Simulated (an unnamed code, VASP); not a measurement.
## Two plane-wave programs on B

The input INCAR:

```
PREC     = Accurate       # precision mode
ENCUT    = 1230           # plane-wave cutoff, eV
EDIFF    = 1E-7           # SCF threshold, eV
ISMEAR   = 0              # smearing method
SIGMA    = 0.1            # smearing width, eV
LREAL    = False          # projectors in reciprocal space
LASPH    = True           # aspherical terms in the spheres
NELM     = 120            # most SCF steps
ALGO     = Normal         # electronic algorithm
ISIF     = 3              # what is computed and relaxed
LWAVE    = False          # write WAVECAR
LCHARG   = False          # write CHGCAR
GGA      = PE             # functional
IBRION   = 2              # ionic algorithm
NSW      = 90             # ionic steps
EDIFFG   = -0.04          # ionic threshold
GGA_COMPAT= False        
NELMIN   = 4
```

Contents of KPOINTS:

```
regular mesh
0
Gamma
  6 8 4
```

POSCAR

```
B
1.0
    3.1350812686      0.0000000000      0.0000000000
    1.1649106404      2.4027531107      0.0000000000
   -2.3083163764     -1.0309341201      4.1134314815
B
4
Direct
    0.1402995724      0.1554001772      0.3200809411
    0.3325684067      0.2856118600      0.6144642765
    0.5294672505      0.4080512196      0.5200157788
    0.7625197120      0.2019096078      0.3091112900
```

Input for the unnamed code:

```yaml
crystal:
  lattice:
    - [3.1350812686, 0.0, 0.0]
    - [1.1649106404, 2.4027531107, 0.0]
    - [-2.3083163764, -1.0309341201, 4.1134314815]
  atoms:
    - { symbol: B, position: [0.1402995724, 0.1554001772, 0.3200809411] }
    - { symbol: B, position: [0.3325684067, 0.28561186, 0.6144642765] }
    - { symbol: B, position: [0.5294672505, 0.4080512196, 0.5200157788] }
    - { symbol: B, position: [0.762519712, 0.2019096078, 0.30911129] }
basis:
  ecutwfc: 420
kpoints:
  mp_grid: { grid: [6, 8, 4] }
hamiltonian:
  xc: pbe
scf:
  occupations: { method: gaussian, width: 0.1 }
  lower_state_search: "off"
output:
  forces: true
  stress: true
  eigenvalues: true
relax:
  adjacent_minimum: "off"
  f_tol: 0.04
  max_steps: 70
  cell: { stress_tol: 0.4 }
```

Alike in both runs: task relaxation of cell and atoms; functional PBE; k mesh 6 × 8 × 4; occupations gaussian, width 0.1 eV; no spin polarisation.

|  | VASP | unnamed code |
| --- | --- | --- |
| version | VASP 6.6.1 | unnamed code |
| potentials or method | VASP PAW PBE potentials, release 64 (B_h) | scalar-relativistic, plane waves, PAW |
| plane-wave cutoff (eV) | 1230 | 420 |
| valence electrons in the cell | 12 | 12 |

|  | VASP | unnamed code | unnamed code less VASP |
| --- | --- | --- | --- |
| gap on the k mesh at the Fermi level, each at its own relaxed structure (eV) | none | none | - |
| relaxed volume (Å³/atom) | 7.76 | 6.61 | -1.155 |
| relaxed length of the cell vector where the two differ most in proportion (Å) | 4.131 | 3.158 | -0.9730 |

A gap of «none» marks a metal or a gap that the smearing closes. One of these differences is far larger than is usual between the two programs; its cause wasn't traced.

The k mesh is coarse, so the values compare programs but aren't converged.
